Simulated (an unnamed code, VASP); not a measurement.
One calculation of CuI, two programs

```xyz
4
Lattice="2.0775 1.1994 6.8267 -2.0775 1.1994 6.8267 0.0000 -2.3989 6.8267" Properties=species:S:1:pos:R:3 pbc="T T T"
Cu    0.0000    0.0000    2.4501
Cu    0.0000    0.0000   18.0299
I     0.0000    0.0000    0.0000
I     0.0000    0.0000   10.2400
```

Alike in both runs: functional PBE; k mesh 12 × 12 × 12; occupations gaussian, width 0.1 eV; no spin polarisation.

The unnamed code relaxed the structure, and its values are those at the end. VASP's run is a single point on that final structure, the one shown.

|  | VASP | unnamed code |
| --- | --- | --- |
| version | VASP 6.6.1 | unnamed code |
| potentials or method | VASP PAW PBE potentials, release 64 (Cu, I) | scalar-relativistic, plane waves, PAW |
| plane-wave cutoff (eV) | 520 | 420 |
| valence electrons in the cell | 36 | 72 |

```csv
,VASP,unnamed code,unnamed code less VASP
gap on the k mesh at the Fermi level (eV),none,none,-
pressure (GPa),6.9,6.7,-0.20
rms of the force components (eV/Å),0.005,0.000,-0.0051
```

A gap of «none» marks a metal or a gap that the smearing closes. VASP's potentials hold 36 valence electrons a cell and the unnamed code's 72, so a difference there can come from the potentials and not from the codes. The unnamed code's warnings: stress scf threshold loose.

Neither program's run includes spin-orbit coupling.

How long it took:

- unnamed code: 256 s of wall time on 1 thread of an Arm Neoverse V1, started by `dft run input.yaml --threads 1 --pin off --max-ram 2560MiB --backend cpu --events-out ev --progress --plain --runs-dir out`.

Each run was timed once on a shared host, so it is rough. The unnamed code's time covers its whole relaxation, of 6 steps. The unnamed code was a development build.
